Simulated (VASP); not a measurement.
# NaCd15Se16 (a cell with a defect) in VASP: single point with PBE

Aim: the single point of NaCd15Se16 (a cell with a defect) with PBE.

All numbers are computed with VASP 6.6.1; they aren't measurements. Logs are shortened: lines on timing, memory, paths and dates and some standing lists are left out, and cuts for length are marked.

**1. The cell of the first run**

The cell holds a defect, 32 atoms: a = 8.600 Å, b = 8.600 Å, c = 14.040 Å, α = 90.00°, β = 90.00°, γ = 120.00°.

**2. Single point, PBE, collinear spin**

INCAR

```
SYSTEM = NaCd15Se16
ALGO = Normal
EDIFF = 1E-6
ENCUT = 520
GGA = PE
ISIF = 2
ISMEAR = -1
ISPIN = 2
LASPH = .True.
LCHARG = .False.
LORBIT = 11
LREAL = Auto
LUSENCCL = .False.
LWAVE = .False.
MAGMOM = 1 0 0 0 0 0 0 0 0 0 0 0 0 0 0 0 0 0 0 0 0 0 0 0 0 0 0 0 0 0 0 0
NBANDS = 168
NELM = 150
PREC = Accurate
SIGMA = 0.01
```

KPOINTS

```
k-points
0
Gamma
  3 3 2
  0 0 0
```

POSCAR

```
NaCd15Se16
1.0
    8.6000000000      0.0000000000      0.0000000000
   -4.3000000000      7.4478184726      0.0000000000
    0.0000000000      0.0000000000     14.0400000000
Na Cd Se
1 15 16
Direct
    0.1666666667      0.3333333333      0.0112368326
    0.1666666667      0.3333333333      0.5008016191
    0.1756812848      0.8378406424     -0.0016651341
    0.1614929082      0.8307464541      0.5029076596
    0.6621593576      0.3243187152     -0.0016651341
    0.6692535459      0.3385070918      0.5029076596
    0.6621593576      0.8378406424     -0.0016651341
    0.6692535459      0.8307464541      0.5029076596
    0.3334786821      0.1665213179      0.2551290037
    0.3343499771      0.1656500229      0.7516670684
    0.3334786821      0.6669573641      0.2551290037
    0.3343499771      0.6686999543      0.7516670684
    0.8330426359      0.1665213179      0.2551290037
    0.8313000457      0.1656500229      0.7516670684
    0.8333333333      0.6666666667      0.2443126592
    0.8333333333      0.6666666667      0.7585167295
    0.1666666667      0.3333333333      0.2019089446
    0.1666666667      0.3333333333      0.6887727170
    0.1702643931      0.8351321966      0.1877641511
    0.1629130806      0.8314565403      0.6897757694
    0.6648678034      0.3297356069      0.1877641511
    0.6685434597      0.3370869194      0.6897757694
    0.6648678034      0.8351321966      0.1877641511
    0.6685434597      0.8314565403      0.6897757694
    0.3348209177      0.1651790823      0.4429761039
    0.3335760927      0.1664239073      0.9365458901
    0.3348209177      0.6696418355      0.4429761039
    0.3335760927      0.6671521853      0.9365458901
    0.8303581645      0.1651790823      0.4429761039
    0.8328478147      0.1664239073      0.9365458901
    0.8333333333      0.6666666667      0.4337091463
    0.8333333333      0.6666666667      0.9454398153
```

Potentials or basis: VASP PAW PBE potentials, release 64 (Na_pv, Cd, Se).

Run with:

```
cat potpaw_PBE.64/Na_pv/POTCAR potpaw_PBE.64/Cd/POTCAR potpaw_PBE.64/Se/POTCAR > POTCAR
mpirun -np 1 vasp_std > vasp.out
```

OUTCAR:

```text
SYSTEM = NaCd15Se16
   EDIFF = 1E-6
   ENCUT = 520
   GGA = PE
   ISIF = 2
   ISMEAR = -1
   ISPIN = 2
   LASPH = .True.
   LORBIT = 11
   LREAL = Auto
   NELM = 150
   PREC = Accurate

 ion  position               nearest neighbor table
   1  0.167  0.333  0.011-  17 2.68  26 2.70  30 2.70  28 2.70
   2  0.167  0.333  0.501-  25 2.63  29 2.63  27 2.63  18 2.64
   3  0.176  0.838  0.998-  26 2.60  28 2.60  32 2.66  19 2.66
   4  0.161  0.831  0.503-  20 2.62  27 2.63  25 2.63  31 2.63
   5  0.662  0.324  0.998-  26 2.60  30 2.60  32 2.66  21 2.66
   6  0.669  0.339  0.503-  22 2.62  29 2.63  25 2.63  31 2.63
[... 24 lines left out ...]
  31  0.833  0.667  0.434-   8 2.63   4 2.63   6 2.63  15 2.66
  32  0.833  0.667  0.945-  16 2.62   7 2.66   3 2.66   5 2.66

  LATTYP: Found a hexagonal cell.
 ALAT       =     8.6000000000
 C/A-ratio  =     1.6325581395

  Lattice vectors:

 A1 = (   8.6000000000,   0.0000000000,   0.0000000000)
 A2 = (  -4.3000000000,   7.4478184726,   0.0000000000)
 A3 = (   0.0000000000,   0.0000000000,  14.0400000000)

Analysis of symmetry for initial positions (statically):
=====================================================================
 Subroutine PRICEL returns:
 Original cell was already a primitive cell.

 Routine SETGRP: Setting up the symmetry group for a
 hexagonal supercell.

 Subroutine GETGRP returns: Found  6 space group operations
 (whereof  2 operations were pure point group operations)
 out of a pool of 24 trial point group operations.

The static configuration has the point symmetry C_1h.
 The point group associated with its full space group is C_3v.

Analysis of symmetry for dynamics (positions and initial velocities):
=====================================================================
 Subroutine PRICEL returns:
 Original cell was already a primitive cell.

 Routine SETGRP: Setting up the symmetry group for a
 hexagonal supercell.

 Subroutine GETGRP returns: Found  6 space group operations
 (whereof  2 operations were pure point group operations)
 out of a pool of 24 trial point group operations.

The dynamic configuration has the point symmetry C_1h.
 The point group associated with its full space group is C_3v.

Analysis of structural, dynamic, and magnetic symmetry:
=====================================================================
 Subroutine PRICEL returns:
 Original cell was already a primitive cell.

 Routine SETGRP: Setting up the symmetry group for a
 hexagonal supercell.

 Subroutine GETGRP returns: Found  6 space group operations
 (whereof  2 operations were pure point group operations)
 out of a pool of 24 trial point group operations.

The overall configuration has the point symmetry C_1h.
 The point group associated with its full space group is C_3v.

 Subroutine INISYM returns: Found  6 space group operations
 (whereof  2 operations are pure point group operations),
 and found     1 'primitive' translations

----------------------------------------------------------------------------------------

                                     Primitive cell

  volume of cell :     899.2794

  direct lattice vectors                    reciprocal lattice vectors
     8.600000000  0.000000000  0.000000000     0.116279070  0.067133752 -0.000000000
    -4.300000000  7.447818473  0.000000000     0.000000000  0.134267504  0.000000000
     0.000000000  0.000000000 14.040000000     0.000000000 -0.000000000  0.071225071

  length of vectors
     8.600000000  8.600000000 14.040000000     0.134267504  0.134267504  0.071225071

  position of ions in fractional coordinates (direct lattice)
     0.166666667  0.333333333  0.011236833
     0.166666667  0.333333333  0.500801619
     0.175681285  0.837840642  0.998334866
     0.161492908  0.830746454  0.502907660
     0.662159358  0.324318715  0.998334866
     0.669253546  0.338507092  0.502907660
[... 24 lines left out ...]
     0.833333333  0.666666667  0.433709146
     0.833333333  0.666666667  0.945439815

  ion indices of the primitive-cell ions
   primitive index   ion index
                 1           1
                 2           2
                 3           3
                 4           4
                 5           5
                 6           6
[... 24 lines left out ...]
                31          31
                32          32

----------------------------------------------------------------------------------------

 KPOINTS: k-points

Automatic generation of k-mesh.
 Grid dimensions read from file:
 generate k-points for:    3    3    2

 Generating k-lattice:

  Cartesian coordinates                     Fractional coordinates (reciprocal lattice)
     0.038759690  0.022377917 -0.000000000     0.333333333  0.000000000  0.000000000
     0.000000000  0.044755835  0.000000000     0.000000000  0.333333333  0.000000000
     0.000000000 -0.000000000  0.035612536     0.000000000  0.000000000  0.500000000

  Length of vectors
     0.044755835  0.044755835  0.035612536

  Shift w.r.t. Gamma in fractional coordinates (k-lattice)
     0.000000000  0.000000000  0.000000000

 Subroutine IBZKPT returns following result:
 ===========================================

 Found      6 irreducible k-points:

 Following reciprocal coordinates:
            Coordinates               Weight
  0.000000  0.000000  0.000000      1.000000
  0.333333  0.000000  0.000000      6.000000
  0.333333  0.333333  0.000000      2.000000
  0.000000  0.000000  0.500000      1.000000
  0.333333  0.000000  0.500000      6.000000
  0.333333  0.333333  0.500000      2.000000
   k-points           NKPTS =      6   k-points in BZ     NKDIM =      6   number of bands    NBANDS=    168
   number of dos      NEDOS =    301   number of ions     NIONS =     32
   total plane-waves  NPLWV = 442368
   dimension x,y,z NGX =    64 NGY =   64 NGZ =  108
   dimension x,y,z NGXF=   128 NGYF=  128 NGZF=  216
   ions per type =               1  15  16
   NGX,Y,Z   is equivalent  to a cutoff of  12.37, 12.37, 12.79 a.u.
   NGXF,Y,Z  is equivalent  to a cutoff of  24.74, 24.74, 25.58 a.u.
 SYSTEM =  NaCd15Se16
   PREC   = accura    normal or accurate (medium, high low for compatibility)
   ISTART =      0    job   : 0-new  1-cont  2-samecut
   ICHARG =      2    charge: 1-file 2-atom 10-const
   ISPIN  =      2    spin polarized calculation?
   LNONCOLLINEAR =      F non collinear calculations
   LSORBIT =      F    spin-orbit coupling
   LASPH  =      T    aspherical Exc in radial PAW
   ENCUT  =  520.0 eV  38.22 Ry    6.18 a.u.  15.99 15.99 26.11*2*pi/ulx,y,z
   NELM   =    150;   NELMIN=  2; NELMDL= -5     # of ELM steps
   EDIFF  = 0.1E-05   stopping-criterion for ELM
   LREAL  =      T    real-space projection
   EDIFFG = 0.1E-04   stopping-criterion for IOM
   NSW    =      0    number of steps for IOM
   IBRION =     -1    ionic relax: 0-MD 1-quasi-New 2-CG
   NFREE  =      0    steps in history (QN), initial steepest desc. (CG)
   ISIF   =      2    stress and relaxation
   ISYM   =      2    0-nonsym 1-usesym 2-fastsym
   POTIM  = 0.5000    time-step for ionic-motion
   TEBEG  =    0.0;   TEEND  =   0.0 temperature during run
   PSTRESS=    0.0 pullay stress
   NELECT =     283.0000    total number of electrons
   NUPDOWN=      -1.0000    fix difference up-down
   EMIN   =  10.00;   EMAX   =-10.00  energy-range for DOS
   EFERMI =   0.00;   METHOD = LEGACY
   ISMEAR =    -1;   SIGMA  =   0.01  broadening in eV -4-tet -1-fermi 0-gaus
   EFERMI_NEDOS =   21; number of points for ismear=-14 and -15
   IALGO  =     38    algorithm
   IMIX   =      4    mixing-type and parameters
     AMIX     =   0.40;   BMIX     =  1.00
     AMIX_MAG =   1.60;   BMIX_MAG =  1.00
  volume/ion in A,a.u.               =      28.10       189.64
  Fermi-wavevector in a.u.,A,eV,Ry     =   1.113539  2.104284 16.870804  1.239969
  Thomas-Fermi vector in A             =   2.250125
   LORBIT       =     11    0 simple, 1 ext, 2 COOP (PROOUT), +10 PAW based schemes
   GGA     = PE    functional components
   LHFCALC =     F    Hartree Fock is set to
   AEXX    =    0.0000 exact exchange contribution
   IVDW    =     0    specifies the selected vdW correction
   LEPSILON=     F    determine dielectric tensor
   LRPA    =     F    only Hartree local field effects (RPA)
 spin polarized calculation
  energy-cutoff  :      520.00
  volume of cell :      899.28
 maximum number of plane-waves:     24264
 NGX is ok and might be reduce to    64

 number of electron     282.9999971 magnetization       0.0016252

 Free energy of the ion-electron system (eV)
  ---------------------------------------------------
  ext. energy  EPLUGINS =         0.00000000
  ---------------------------------------------------
  free energy    TOTEN  =       -87.39899386 eV

  energy without entropy =      -87.39276105  energy(sigma->0) =      -87.39587746

 E-fermi :   0.7426     XC(G=0):  -8.8082

 val. band max:        0.7425010403   @ k =   0.3333   0.0000   0.0000
 cond. band min:       0.7429788801   @ k =   0.0000   0.0000   0.5000
 fundamental gap:      0.0004778398
 Fermi energy:         0.7426335251

 spin component 1

 k-point     1 :       0.0000    0.0000    0.0000
  band No.  band energies     occupation
      1     -21.3768      1.00000
      2     -21.3768      1.00000
      3     -21.3653      1.00000
      4     -11.7341      1.00000
      5     -11.5467      1.00000
      6     -11.4921      1.00000
[... 925 lines left out ...]
    152       5.0544      0.00000
    153       5.1568      0.00000
 Fermi energy:         0.7426335251

 spin component 2

 k-point     1 :       0.0000    0.0000    0.0000
  band No.  band energies     occupation
      1     -21.3768      1.00000
      2     -21.3768      1.00000
      3     -21.3653      1.00000
      4     -11.7341      1.00000
      5     -11.5467      1.00000
      6     -11.4921      1.00000
[... 925 lines left out ...]
    152       5.0544      0.00000
    153       5.1568      0.00000
 [bands above 153 left out]

------------------------ aborting loop because EDIFF is reached ----------------------------------------

  FORCE on cell =-STRESS in cart. coord.  units (eV):
  Direction    XX          YY          ZZ          XY          YZ          ZX
  --------------------------------------------------------------------------------------
  -------------------------------------------------------------------------------------
  Total       17.8090184     17.8090184     19.9293879     -0.0000000      0.0000000     -0.0000000
  in kB       31.7289663     31.7289663     35.5066665     -0.0000000      0.0000000     -0.0000000
  external PRESSURE =      32.9881997 kB  Pullay stress =       0.0000000 kB

 VOLUME and BASIS-vectors are now :
 -----------------------------------------------------------------------------
  energy-cutoff  :      520.00
  volume of cell :      899.28
      direct lattice vectors                 reciprocal lattice vectors
     8.600000000  0.000000000  0.000000000     0.116279070  0.067133752 -0.000000000
    -4.300000000  7.447818473  0.000000000     0.000000000  0.134267504  0.000000000
     0.000000000  0.000000000 14.040000000     0.000000000 -0.000000000  0.071225071

 POSITION                                       TOTAL-FORCE (eV/Angst)
 -----------------------------------------------------------------------------------
      0.00000      2.48261      0.15777         0.000000     -0.000000      0.007394
      0.00000      2.48261      7.03125         0.000000      0.000000     -0.002453
     -2.09186      6.24009     14.01662         0.009142      0.005278      0.001663
     -2.18337      6.18725      7.06082         0.000194      0.000112     -0.001254
      4.30000      2.41547     14.01662         0.000000     -0.010556      0.001663
      4.30000      2.52114      7.06082         0.000000     -0.000224     -0.001254
[... 24 lines left out ...]
      4.30000      4.96521      6.08928         0.000000     -0.000000      0.009758
      4.30000      4.96521     13.27398         0.000000     -0.000000     -0.000224
 -----------------------------------------------------------------------------------
    total drift:                                0.000004     -0.000001     -0.003202

  FREE ENERGIE OF THE ION-ELECTRON SYSTEM (eV)
  ---------------------------------------------------
  free  energy   TOTEN  =       -87.3989938647 eV

  energy  without entropy=      -87.3927610543  energy(sigma->0) =      -87.39587746

 total charge

# of ion       s       p       d       tot
------------------------------------------
    1        0.082   6.004   0.000   6.086
    2        0.444   0.314   9.553  10.311
    3        0.448   0.320   9.549  10.317
    4        0.446   0.318   9.553  10.317
    5        0.448   0.320   9.549  10.317
    6        0.446   0.318   9.553  10.317
[... 24 lines left out ...]
   31        1.444   2.392   0.022   3.859
   32        1.447   2.381   0.022   3.850
--------------------------------------------------
tot         29.894  49.077 143.616 222.587

 magnetization (x)

# of ion       s       p       d       tot
------------------------------------------
    1       -0.000   0.000   0.000  -0.000
    2       -0.000   0.000   0.000   0.000
    3       -0.000  -0.000   0.000   0.000
    4       -0.000   0.000   0.000   0.000
    5       -0.000  -0.000   0.000   0.000
    6       -0.000   0.000   0.000   0.000
[... 24 lines left out ...]
   31       -0.000   0.000   0.000   0.000
   32        0.000   0.000  -0.000   0.000
--------------------------------------------------
tot         -0.000   0.001   0.000   0.001
```

It took 8.2 min on 1 × NVIDIA H100 80GB with 1 thread of Intel Xeon Platinum 8481C at 2.70GHz (Sapphire Rapids), shared host; peak memory 2.5 GiB.

What came out:

| Property | Result |
| --- | --- |
| Free energy | -87.3990 eV |
| Pressure | 3.3 GPa |
| Largest force | 0.030 eV/Å |
| Net moment | 0.00 μB per cell |
| Valence electrons inside the program's atomic spheres | Na 6.09; Cd 10.31, 10.32 (each value once); Se 3.88, 3.85, 3.86, 3.87 (each value once) |

Forces on the atoms (eV/Å):
```
Na   0.000  0.000  0.007
Cd   0.000  0.000 -0.002
Cd   0.009  0.005  0.002
Cd   0.000  0.000 -0.001
Cd   0.000 -0.011  0.002
Cd   0.000  0.000 -0.001
Cd  -0.009  0.005  0.002
Cd   0.000  0.000 -0.001
Cd   0.009 -0.005 -0.009
Cd  -0.012  0.007  0.004
Cd   0.000  0.010 -0.009
Cd   0.000 -0.014  0.004
Cd  -0.009 -0.005 -0.009
Cd   0.012  0.007  0.004
Cd   0.000  0.000  0.000
Cd   0.000  0.000  0.024
Se   0.000  0.000 -0.011
Se   0.000  0.000 -0.018
Se   0.008  0.005  0.007
Se  -0.012 -0.007 -0.008
Se   0.000 -0.009  0.007
Se   0.000  0.014 -0.008
Se  -0.008  0.005  0.007
Se   0.012 -0.007 -0.008
Se  -0.004  0.002 -0.004
Se  -0.025  0.015  0.005
Se   0.000 -0.005 -0.004
Se   0.000 -0.029  0.005
Se   0.004  0.002 -0.004
Se   0.025  0.015  0.005
Se   0.000  0.000  0.010
Se   0.000  0.000  0.000
```

Stress tensor (GPa, compression positive):
```
3.17 0.00 0.00
0.00 3.17 0.00
0.00 0.00 3.55
```
